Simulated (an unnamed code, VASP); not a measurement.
## Two plane-wave programs on CaOs

```
Ca Os
1.0
     2.87836    0.00000    0.01332
     0.00000    4.79260    0.00000
    -0.84197    0.00000    5.84325
Ca Os
2 2
Direct
  0.00000 0.00000 0.00000
  0.50000 0.00000 0.50000
  0.22641 0.50000 0.80895
  0.77359 0.50000 0.19105
```

Change from the starting cell: the structure that the rattled cell fell into.

Alike in both runs: functional PBE; k mesh 6 × 4 × 4; occupations gaussian, width 0.1 eV; no spin polarisation.

The unnamed code relaxed the structure, and its values are those at the end. VASP's run is a single point on that final structure, the one shown.

|  | VASP | unnamed code |
| --- | --- | --- |
| version | VASP 6.6.1 | unnamed code |
| potentials or method | VASP PAW PBE potentials, release 64 (Ca_sv, Os) | scalar-relativistic, plane waves, PAW |
| plane-wave cutoff (eV) | 520 | 420 |
| valence electrons in the cell | 36 | 52 |

|  | VASP | unnamed code | unnamed code less VASP |
| --- | --- | --- | --- |
| gap on the k mesh at the Fermi level (eV) | none | none | - |
| pressure (GPa) | 0.1 | 0.0 | -0.08 |
| rms of the force components (eV/Å) | 0.015 | 0.008 | -0.0069 |

A gap of «none» marks a metal or a gap that the smearing closes. VASP's potentials hold 36 valence electrons a cell and the unnamed code's 52, so a difference there can come from the potentials and not from the codes.

The k mesh is coarse, so the values compare programs but aren't converged. Neither program's run includes spin-orbit coupling.

Run times:

|  | unnamed code | VASP |
| --- | --- | --- |
| wall time | 24 s | not given |
| run on | 1 thread | 1 core |
| processor | Arm Neoverse V1 | Intel Xeon 6975P-C (Granite Rapids) |
| launch command | `dft run input.yaml --threads 1 --pin off --max-ram 2048MiB --backend cpu --events-out ev --progress --plain --runs-dir out` | `mpirun -np 1 vasp_std > vasp.out` |

Each run was timed once on a shared host, so it is rough. The unnamed code's time covers its whole relaxation, of 4 steps. The unnamed code was a development build. These times show the scale of the cost.
